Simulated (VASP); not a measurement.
Crystal: V.

```
CELL_PARAMETERS angstrom
-1.51435 1.51435 1.51435
1.51435 -1.51435 1.51435
1.51435 1.51435 -1.51435
ATOMIC_POSITIONS crystal
V 0.00000 0.00000 0.00000
```

Base run:

* Program: VASP 6.6.1
* Functional: PBE
* Potentials or basis: VASP PAW PBE potentials, release 64 (V_sv)
* Cutoff: 500 eV
* k mesh: 10 × 10 × 10
* Occupations: gaussian, width 0.1 eV
* Spin: no spin polarisation

Its results: band gap on the k mesh zero (an odd number of electrons rules out a gap without spin polarisation); pressure -4.6 GPa.

Q: The run is repeated on the same cell with these changes: k mesh from 10 × 10 × 10 to 32 × 32 × 32. What comes out?

A: Band gap on the k mesh zero (an odd number of electrons rules out a gap without spin polarisation); pressure -5.3 GPa.

Caveats: the cell stands under tension.

Timing: of two timed runs behind this (PBE single point), the shorter took 11 s of wall time and the longer 3.1 min, on one MPI rank of AMD EPYC (Zen 3) or Intel Xeon 8481C. Launch command: `mpirun -np 1 vasp_std > vasp.out`. The hosts were shared with other jobs.
